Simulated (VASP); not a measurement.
Input of a VASP 6.6.1 run:

File POSCAR:

```
SrCrF6
1.0
    3.5639333900      2.0576397600      2.2355642200
   -3.5639333900      2.0576397600      2.2355642200
    0.0000000000     -4.1152805200      2.2355642200
Sr Cr F
1 1 6
Direct
    0.5000000000      0.5000000000      0.5000000000
    0.0000000000      0.0000000000      0.0000000000
    0.2760000000      0.9160000000      0.2760000000
    0.2760000000      0.2760000000      0.9160000000
    0.9160000000      0.2760000000      0.2760000000
    0.7240000000      0.0840000000      0.7240000000
    0.0840000000      0.7240000000      0.7240000000
    0.7240000000      0.7240000000      0.0840000000
```

INCAR.step1

```
PREC = Accurate
ENCUT = 520
ISMEAR = -1
SIGMA = 0.1
LREAL = False
LASPH = True
NELM = 80
NBANDS = 42
GGA = PE
ALGO = Normal
EDIFF = 1E-4
LWAVE = True
LCHARG = False
```

Contents of INCAR.step2:

```
PREC = Accurate
ENCUT = 520
EDIFF = 1E-6
ISMEAR = -1
SIGMA = 0.1
LREAL = False
LASPH = True
NELM = 80
ALGO = Normal
ISIF = 2
LWAVE = False
LCHARG = True
METAGGA = R2SCAN
LMIXTAU = True
LELF = True
LVHAR = True
NBANDS = 42
ISTART = 1
```

Contents of KPOINTS:

```
Automatic mesh
0
Gamma
  5 5 5
```

Potentials or basis: VASP PAW PBE potentials, release 64 (Sr_sv, Cr_pv, F).

Run with:

```bash
$ cat potpaw_PBE.64/Sr_sv/POTCAR potpaw_PBE.64/Cr_pv/POTCAR potpaw_PBE.64/F/POTCAR > POTCAR
$ cp INCAR.step1 INCAR
$ mpirun -np 1 vasp_std > vasp.out
$ cp INCAR.step2 INCAR
$ mpirun -np 1 vasp_std > vasp.out
```

(1) Predict the pressure.

(2) Predict the largest force.

Results:

(1) 1.5 GPa.

(2) 0.305 eV/Å.

Caveat: the PAW data sets were made with another functional, which shifts forces and pressure a little; the run has no spin polarisation.

Run time: the r2SCAN single point behind this (8 atoms in its input) took 8.4 min (wall time) on one MPI rank of AMD EPYC 7R43 (Zen 3). The host was shared with other jobs.
